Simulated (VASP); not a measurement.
A run of VASP 6.6.1:

The input INCAR:

```
SYSTEM = W2Se3S
PREC     = Accurate       ! precision mode
ENCUT    = 400            ! plane-wave cutoff, eV
EDIFF    = 1E-6           ! SCF threshold, eV
ISMEAR   = 0              ! smearing method
SIGMA    = 0.1            ! smearing width, eV
LREAL    = .False.        ! projectors in reciprocal space
LASPH    = .True.         ! aspherical terms in the spheres
NELM     = 120            ! most SCF steps
ALGO     = Normal         ! electronic algorithm
ISIF     = 2              ! what is computed and relaxed
LWAVE    = .False.        ! write WAVECAR
LCHARG   = .False.        ! write CHGCAR
GGA      = PE             ! functional
NBANDS   = 35             ! bands
GGA_COMPAT= .False.
```

Contents of KPOINTS:

```
Automatic mesh
0
Gamma
  5 5 2
  0 0 0
```

POSCAR

```
W2Se3S
1.0
    3.3749020000     -0.0681410000     -0.0819470000
   -1.7464630000      2.9348040000     -0.0796120000
   -0.3235900000     -0.5498300000     12.8086960000
W Se S
2 3 1
Direct
    0.3642545683      0.6662012286      0.2497687650
    0.6609435744      0.3356940883      0.7557881474
    0.3258716584      0.6501266956      0.6134481677
    0.6252843883      0.2837818344      0.1118701403
    0.7111318925      0.3509480968      0.3807552154
    0.3868172790      0.6866505981      0.8777327640
```

Potentials or basis: VASP PAW PBE potentials, release 64 (W_sv, Se, S).

Run with:

```console
$ cat potpaw_PBE.64/W_sv/POTCAR potpaw_PBE.64/Se/POTCAR potpaw_PBE.64/S/POTCAR > POTCAR
$ mpirun -np 1 vasp_std > vasp.out
```

Hardware: 1 thread of Intel(R) Xeon(R) Processor (Emerald Rapids) (shared host).

Q: Estimate the wall time of this run.

A: Run time: 79 s on 1 thread of Intel(R) Xeon(R) Processor (Emerald Rapids) (shared host), peak memory 0.24 GiB. Counts: scf iterations 15, k points 26.
